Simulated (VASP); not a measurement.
Set up this calculation in VASP 6.6.1, as the native input.

* Task: single point
* Functional: PBE
* Potentials or basis: VASP PAW PBE potentials, release 64 (S, Na_pv)
* Cutoff: 500 eV
* k mesh: 6 × 6 × 6
* Occupations: fermi-dirac, width 0.05 eV
* Spin: no spin polarisation
* Dipole correction: no
* Further INCAR settings: ALGO = Normal; EDIFF = 1e-06; NBANDS = 17

The structure of Na2S lies in POSCAR:

```
Na2S
1.0
    0.0000000000      3.2735000000      3.2735000000
    3.2735000000      0.0000000000      3.2735000000
    3.2735000000      3.2735000000      0.0000000000
S Na
1 2
Direct
    0.0000000000      0.0000000000      0.0000000000
    0.7500000000      0.7500000000      0.7500000000
    0.2500000000      0.2500000000      0.2500000000
```

These files were run (other wordings do the same):

INCAR

```
SYSTEM = Na2S
PREC     = Accurate       ! precision mode
ENCUT    = 500            ! plane-wave cutoff, eV
EDIFF    = 1E-6           ! SCF threshold, eV
ISMEAR   = -1             ! smearing method
SIGMA    = 0.05           ! smearing width, eV
LREAL    = .FALSE.        ! projectors in reciprocal space
LASPH    = .TRUE.         ! aspherical terms in the spheres
NELM     = 120            ! most SCF steps
ALGO     = Normal         ! electronic algorithm
ISIF     = 2              ! what is computed and relaxed
LWAVE    = .FALSE.        ! write WAVECAR
LCHARG   = .FALSE.        ! write CHGCAR
GGA      = PE             ! functional
NBANDS   = 17             ! bands
GGA_COMPAT= .FALSE.
```

KPOINTS

```
Automatic mesh
0
G
  6 6 6
  0 0 0
```

Potentials or basis: VASP PAW PBE potentials, release 64 (S, Na_pv).

Run with:

```bash
$ cat potpaw_PBE.64/S/POTCAR potpaw_PBE.64/Na_pv/POTCAR > POTCAR
$ mpirun -np 1 vasp_std > vasp.out
```

It gave:

```json
{"Pressure": "0.3 GPa", "Band gap on the k mesh": "2.48 eV"}
```

It took 11 s on 1 thread of Intel(R) Xeon(R) 6975P-C (Granite Rapids), with other jobs on the host, peak memory 0.19 GiB.
